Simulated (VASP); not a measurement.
A run of VASP 6.6.1 is set up as follows.

File INCAR:

```
  PREC = Accurate
  ENCUT = 500
  EDIFF = 1E-6
  ISMEAR = 0
  SIGMA = 0.01
  LREAL = F
  LASPH = T
  NELM = 120
  ALGO = Normal
  ISIF = 2
  LWAVE = F
  LCHARG = F
  GGA = PE
  NBANDS = 17
  GGA_COMPAT = F
```

Contents of KPOINTS:

```
regular mesh
0
Gamma
  6 6 6
```

POSCAR

```
PbS
1.0
    0.0000000000      2.9408265528      2.9408265528
    2.9408265528      0.0000000000      2.9408265528
    2.9408265528      2.9408265528      0.0000000000
Pb S
1 1
Direct
    0.0000000000      0.0000000000      0.0000000000
    0.5000000000      0.5000000000      0.5000000000
```

Potentials or basis: VASP PAW PBE potentials, release 64 (Pb_d, S).

Run with:

```bash
$ cat potpaw_PBE.64/Pb_d/POTCAR potpaw_PBE.64/S/POTCAR > POTCAR
$ mpirun -np 1 vasp_std > vasp.out
```

(1) Predict the band gap on the k mesh.

(2) Estimate the pressure.

## Answers

(1) 0.27 eV.

(2) 3.8 GPa.

Caveat: the cell stands under pressure; spin-orbit coupling is left out, which moves the levels of the heavy elements.

The PBE single point behind this (2 atoms in its input) took 12 s (wall time) on one MPI rank of Intel Xeon 8481C. The host was shared, so the time is rough.
